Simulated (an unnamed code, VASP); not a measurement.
# Two plane-wave programs on Cd3S5

File INCAR:

```
SYSTEM = Cd3S5
PREC = Accurate
ENCUT = 520
EDIFF = 1E-6
ISMEAR = 0
SIGMA = 0.2
LREAL = .FALSE.
LASPH = .TRUE.
NELM = 100
ALGO = Normal
ISIF = 2
LWAVE = .FALSE.
LCHARG = .FALSE.
GGA = PE
NBANDS = 43
```

The input KPOINTS:

```
Automatic mesh
0
G
  6 6 2
  0 0 0
```

Contents of POSCAR:

```
Cd3S5
1.0
    4.1033840024      0.0000000000      0.0000000000
   -2.0516920012      3.5536347876      0.0000000000
    0.0000000000      0.0000000000     12.4920121812
Cd S
3 5
Direct
    0.6666666667      0.3333333333      0.8757562122
    0.3333333333      0.6666666667      0.1242437878
    0.0000000000      0.0000000000      0.5000000000
    0.6666666667      0.3333333333      0.2266250987
    0.6666666667      0.3333333333      0.3946349638
    0.3333333333      0.6666666667      0.7733749013
    0.3333333333      0.6666666667      0.6053650362
    0.0000000000      0.0000000000      1.0000000000
```

Input for the unnamed code:

```yaml
crystal:
  lattice:
    - [4.1033840024, 0.0, 0.0]
    - [-2.0516920012, 3.5536347876, 0.0]
    - [0.0, 0.0, 12.4920121812]
  atoms:
    - { symbol: Cd, position: [0.6666666667, 0.3333333333, 0.8757562122] }
    - { symbol: Cd, position: [0.3333333333, 0.6666666667, 0.1242437878] }
    - { symbol: Cd, position: [0.0, 0.0, 0.5] }
    - { symbol: S, position: [0.6666666667, 0.3333333333, 0.2266250987] }
    - { symbol: S, position: [0.6666666667, 0.3333333333, 0.3946349638] }
    - { symbol: S, position: [0.3333333333, 0.6666666667, 0.7733749013] }
    - { symbol: S, position: [0.3333333333, 0.6666666667, 0.6053650362] }
    - { symbol: S, position: [0.0, 0.0, 1.0] }
basis:
  ecutwfc: 420
kpoints:
  mp_grid: { grid: [6, 6, 2] }
hamiltonian:
  xc: pbe
scf:
  occupations: { method: gaussian, width: 0.2 }
  lower_state_search: "off"
output:
  forces: true
  stress: true
  eigenvalues: true
```

Alike in both runs: task single point; functional PBE; k mesh 6 × 6 × 2; occupations gaussian, width 0.2 eV; no spin polarisation.

```csv
,VASP,unnamed code
version,VASP 6.6.1,unnamed code
potentials or method,"VASP PAW PBE potentials, release 64 (Cd, S)","scalar-relativistic, plane waves, PAW"
plane-wave cutoff (eV),520,420
valence electrons in the cell,66,90
```

```csv
,VASP,unnamed code,unnamed code less VASP
gap on the k mesh at the Fermi level (eV),none,none,-
pressure (GPa),0.1,0.0,-0.12
"traceless stress, the component that is largest in VASP (GPa)",-0.29,0.02,+0.311
rms of the force components (eV/Å),0.049,0.004,-0.0447
```

Atom by atom the forces differ by 0.052 eV/Å (rms over components). A gap of «none» marks a metal or a gap that the smearing closes. With one functional, cell and mesh, what is left measures potentials, basis and numerics. VASP's potentials hold 66 valence electrons a cell and the unnamed code's 90, so a difference there can come from the potentials and not from the codes.

How long it took:

- unnamed code: 2.9 s of wall time on 1 thread of an AMD EPYC 9R45 (Zen 5), started by `dft run input.yaml --threads 1 --pin off --max-ram 2560MiB --backend cpu --events-out ev --progress --plain --runs-dir out`.

Each time is that of a single run on a shared host, so it is rough. A time includes anything else that the run computed. The unnamed code was a development build. These times show the scale of the cost.
